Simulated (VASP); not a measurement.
# C (P6_3/mmc) in VASP: further runs, part 2 of 3

VASP 6.6.1. The steps go on from the part before.

### 3 Single point, PBE

INCAR

```
  PREC = Accurate
  ENCUT = 600
  EDIFF = 1E-6
  ISMEAR = -1
  SIGMA = 0.05
  LREAL = False
  LASPH = True
  NELM = 120
  ALGO = Normal
  ISIF = 2
  LWAVE = False
  LCHARG = False
  GGA = PE
  NBANDS = 16
  GGA_COMPAT = False
```

KPOINTS

```
regular mesh
0
Gamma
  9 9 3
```

POSCAR

```
C
1.0
    2.4665665061      0.0000000000      0.0000000000
   -1.2332832531      2.1361092544      0.0000000000
    0.0000000000      0.0000000000      8.5267424969
C
4
Direct
    1.0000000000      1.0000000000      0.2500000000
    0.0000000000      0.0000000000      0.7500000000
    0.3333333333      0.6666666667      0.2500000000
    0.6666666667      0.3333333333      0.7500000000
```

Potentials or basis: VASP PAW PBE potentials, release 64 (C).

Run with:

```console
> cat potpaw_PBE.64/C/POTCAR > POTCAR
> mpirun -np 1 vasp_std > vasp.out
```

OUTCAR:

```text
PREC = Accurate
   ENCUT = 600
   EDIFF = 1E-6
   ISMEAR = -1
   LREAL = False
   LASPH = True
   NELM = 120
   ISIF = 2
   GGA = PE

 ion  position               nearest neighbor table
   1  0.000  0.000  0.250-   3 1.42   3 1.42   3 1.42
   2  0.000  0.000  0.750-   4 1.42   4 1.42   4 1.42
   3  0.333  0.667  0.250-   1 1.42   1 1.42   1 1.42
   4  0.667  0.333  0.750-   2 1.42   2 1.42   2 1.42

  LATTYP: Found a hexagonal cell.
 ALAT       =     2.4665665061
 C/A-ratio  =     3.4569278695

  Lattice vectors:

 A1 = (   2.4665665061,   0.0000000000,   0.0000000000)
 A2 = (  -1.2332832531,   2.1361092544,   0.0000000000)
 A3 = (   0.0000000000,   0.0000000000,   8.5267424969)

Analysis of symmetry for initial positions (statically):
=====================================================================
 Subroutine PRICEL returns:
 Original cell was already a primitive cell.

 Routine SETGRP: Setting up the symmetry group for a
 hexagonal supercell.

 Subroutine GETGRP returns: Found 24 space group operations
 (whereof 12 operations were pure point group operations)
 out of a pool of 24 trial point group operations.

The static configuration has the point symmetry D_3d.
 The point group associated with its full space group is D_6h.

Analysis of symmetry for dynamics (positions and initial velocities):
=====================================================================
 Subroutine PRICEL returns:
 Original cell was already a primitive cell.

 Routine SETGRP: Setting up the symmetry group for a
 hexagonal supercell.

 Subroutine GETGRP returns: Found 24 space group operations
 (whereof 12 operations were pure point group operations)
 out of a pool of 24 trial point group operations.

The dynamic configuration has the point symmetry D_3d.
 The point group associated with its full space group is D_6h.

 Subroutine INISYM returns: Found 24 space group operations
 (whereof 12 operations are pure point group operations),
 and found     1 'primitive' translations

----------------------------------------------------------------------------------------

                                     Primitive cell

  volume of cell :      44.9262

  direct lattice vectors                    reciprocal lattice vectors
     2.466566506  0.000000000  0.000000000     0.405421868  0.234070425  0.000000000
    -1.233283253  2.136109254  0.000000000     0.000000000  0.468140849  0.000000000
     0.000000000  0.000000000  8.526742497     0.000000000  0.000000000  0.117278081

  length of vectors
     2.466566506  2.466566506  8.526742497     0.468140849  0.468140849  0.117278081

  position of ions in fractional coordinates (direct lattice)
     0.000000000  0.000000000  0.250000000
     0.000000000  0.000000000  0.750000000
     0.333333333  0.666666667  0.250000000
     0.666666667  0.333333333  0.750000000

  ion indices of the primitive-cell ions
   primitive index   ion index
                 1           1
                 2           2
                 3           3
                 4           4

----------------------------------------------------------------------------------------

 KPOINTS: regular mesh

Automatic generation of k-mesh.
 Grid dimensions read from file:
 generate k-points for:    9    9    3

 Generating k-lattice:

  Cartesian coordinates                     Fractional coordinates (reciprocal lattice)
     0.045046874  0.026007825  0.000000000     0.111111111  0.000000000  0.000000000
     0.000000000  0.052015650  0.000000000     0.000000000  0.111111111  0.000000000
     0.000000000  0.000000000  0.039092694     0.000000000  0.000000000  0.333333333

  Length of vectors
     0.052015650  0.052015650  0.039092694

  Shift w.r.t. Gamma in fractional coordinates (k-lattice)
     0.000000000  0.000000000  0.000000000

 Subroutine IBZKPT returns following result:
 ===========================================

 Found     24 irreducible k-points:

 Following reciprocal coordinates:
            Coordinates               Weight
  0.000000  0.000000  0.000000      1.000000
  0.111111 -0.000000  0.000000      6.000000
  0.222222 -0.000000  0.000000      6.000000
  0.333333 -0.000000  0.000000      6.000000
  0.444444 -0.000000  0.000000      6.000000
  0.111111  0.111111  0.000000      6.000000
[... 16 lines left out ...]
  0.333333  0.222222  0.333333     24.000000
  0.333333  0.333333  0.333333      4.000000
   k-points           NKPTS =     24   k-points in BZ     NKDIM =     24   number of bands    NBANDS=     16
   number of dos      NEDOS =    301   number of ions     NIONS =      4
   total plane-waves  NPLWV =  28000
   dimension x,y,z NGX =    20 NGY =   20 NGZ =   70
   dimension x,y,z NGXF=    40 NGYF=   40 NGZF=  140
   ions per type =               4
   NGX,Y,Z   is equivalent  to a cutoff of  13.48, 13.48, 13.65 a.u.
   NGXF,Y,Z  is equivalent  to a cutoff of  26.96, 26.96, 27.30 a.u.
 SYSTEM =  unknown system
   PREC   = accura    normal or accurate (medium, high low for compatibility)
   ISTART =      0    job   : 0-new  1-cont  2-samecut
   ICHARG =      2    charge: 1-file 2-atom 10-const
   ISPIN  =      1    spin polarized calculation?
   LNONCOLLINEAR =      F non collinear calculations
   LSORBIT =      F    spin-orbit coupling
   LASPH  =      T    aspherical Exc in radial PAW
   ENCUT  =  600.0 eV  44.10 Ry    6.64 a.u.   4.93  4.93 17.03*2*pi/ulx,y,z
   NELM   =    120;   NELMIN=  2; NELMDL= -5     # of ELM steps
   EDIFF  = 0.1E-05   stopping-criterion for ELM
   LREAL  =      F    real-space projection
   EDIFFG = 0.1E-04   stopping-criterion for IOM
   NSW    =      0    number of steps for IOM
   IBRION =     -1    ionic relax: 0-MD 1-quasi-New 2-CG
   NFREE  =      0    steps in history (QN), initial steepest desc. (CG)
   ISIF   =      2    stress and relaxation
   ISYM   =      2    0-nonsym 1-usesym 2-fastsym
   POTIM  = 0.5000    time-step for ionic-motion
   TEBEG  =    0.0;   TEEND  =   0.0 temperature during run
   PSTRESS=    0.0 pullay stress
   NELECT =      16.0000    total number of electrons
   NUPDOWN=      -1.0000    fix difference up-down
   EMIN   =  10.00;   EMAX   =-10.00  energy-range for DOS
   EFERMI =   0.00;   METHOD = LEGACY
   ISMEAR =    -1;   SIGMA  =   0.05  broadening in eV -4-tet -1-fermi 0-gaus
   EFERMI_NEDOS =   21; number of points for ismear=-14 and -15
   IALGO  =     38    algorithm
   IMIX   =      4    mixing-type and parameters
     AMIX     =   0.40;   BMIX     =  1.00
     AMIX_MAG =   1.60;   BMIX_MAG =  1.00
  volume/ion in A,a.u.               =      11.23        75.79
  Fermi-wavevector in a.u.,A,eV,Ry     =   1.160419  2.192875 18.321243  1.346573
  Thomas-Fermi vector in A             =   2.297002
   LORBIT       =      0    0 simple, 1 ext, 2 COOP (PROOUT), +10 PAW based schemes
   GGA     = PE    functional components
   LHFCALC =     F    Hartree Fock is set to
   AEXX    =    0.0000 exact exchange contribution
   IVDW    =     0    specifies the selected vdW correction
   LEPSILON=     F    determine dielectric tensor
   LRPA    =     F    only Hartree local field effects (RPA)
 non-spin polarized calculation
  energy-cutoff  :      600.00
  volume of cell :       44.93
 maximum number of plane-waves:      1539
 NGX is ok and might be reduce to    20

 number of electron      16.0000001 magnetization

 Free energy of the ion-electron system (eV)
  ---------------------------------------------------
  ext. energy  EPLUGINS =         0.00000000
  ---------------------------------------------------
  free energy    TOTEN  =       -36.89057184 eV

  energy without entropy =      -36.88504921  energy(sigma->0) =      -36.88781052

 E-fermi :   2.7908     XC(G=0):  -8.7218

 val. band max:        2.7901452176   @ k =   0.3333   0.3333   0.0000
 cond. band min:       2.7910159431   @ k =   0.3333   0.3333   0.3333
 fundamental gap:      0.0008707255
 Fermi energy:         2.7907982396

 k-point     1 :       0.0000    0.0000    0.0000
  band No.  band energies     occupation
      1     -16.7415      2.00000
      2     -16.7058      2.00000
      3      -5.0556      2.00000
      4      -4.5731      2.00000
      5      -0.2539      2.00000
      6      -0.2539      2.00000
[... 433 lines left out ...]
      3      -9.8064      2.00000
      4      -9.8021      2.00000
      5      -7.7627      2.00000
      6      -7.7627      2.00000
[... 8 lines left out ...]
     15      15.9493      0.00000
     16      16.3261      0.00000

------------------------ aborting loop because EDIFF is reached ----------------------------------------

  FORCE on cell =-STRESS in cart. coord.  units (eV):
  Direction    XX          YY          ZZ          XY          YZ          ZX
  --------------------------------------------------------------------------------------
  -------------------------------------------------------------------------------------
  Total        0.0727698      0.0727698     -0.0756838     -0.0000000     -0.0000000      0.0000000
  in kB        2.5951481      2.5951481     -2.6990697     -0.0000000     -0.0000000      0.0000000
  external PRESSURE =       0.8304088 kB  Pullay stress =       0.0000000 kB

 VOLUME and BASIS-vectors are now :
 -----------------------------------------------------------------------------
  energy-cutoff  :      600.00
  volume of cell :       44.93
      direct lattice vectors                 reciprocal lattice vectors
     2.466566506  0.000000000  0.000000000     0.405421868  0.234070425  0.000000000
    -1.233283253  2.136109254  0.000000000     0.000000000  0.468140849  0.000000000
     0.000000000  0.000000000  8.526742497     0.000000000  0.000000000  0.117278081

 POSITION                                       TOTAL-FORCE (eV/Angst)
 -----------------------------------------------------------------------------------
      0.00000      0.00000      2.13169         0.000000     -0.000000     -0.000000
      0.00000      0.00000      6.39506        -0.000000      0.000000     -0.000000
     -0.00000      1.42407      2.13169         0.000000      0.000000      0.000000
      1.23328      0.71204      6.39506        -0.000000     -0.000000     -0.000000
 -----------------------------------------------------------------------------------
    total drift:                                0.000000      0.000000      0.000000

  FREE ENERGIE OF THE ION-ELECTRON SYSTEM (eV)
  ---------------------------------------------------
  free  energy   TOTEN  =       -36.8905718377 eV

  energy  without entropy=      -36.8850492058  energy(sigma->0) =      -36.88781052
```

stdout:

```text
POSCAR found type information on POSCAR C
 POSCAR found :  1 types and       4 ions
 scaLAPACK will be used
 LDA part: xc-table for (Slater+PW92), standard interpolation
 POSCAR, INCAR and KPOINTS ok, starting setup
 FFT: planning ... GRIDC
 FFT: planning ... GRID_SOFT
 FFT: planning ... GRID
 WAVECAR not read
 entering main loop
```

It took 20 s on 1 thread of Intel Xeon 8481C, shared host; peak memory 0.16 GiB.

What came out:

* Free energy: -36.8906 eV
* Pressure: 0.1 GPa
* Band gap on the k mesh: zero (filled and empty bands touch)

Levels at points of the mesh, in eV from the Fermi level:
| k point | band 6 | band 7 | band 8 | band 9 | band 10 | band 11 |
| --- | --- | --- | --- | --- | --- | --- |
| (0.00, 0.00, 0.00) | -3.04 | -3.04 | -3.04 | 3.09 | 6.39 | 8.30 |

Caveat: this functional lacks dispersion, which binds layers or chains, so the pressure and a relaxed spacing across them are unreliable.

[end of part 2 of 3]

The gap in the log of VASP goes by the Fermi energy; the results here count the filled bands.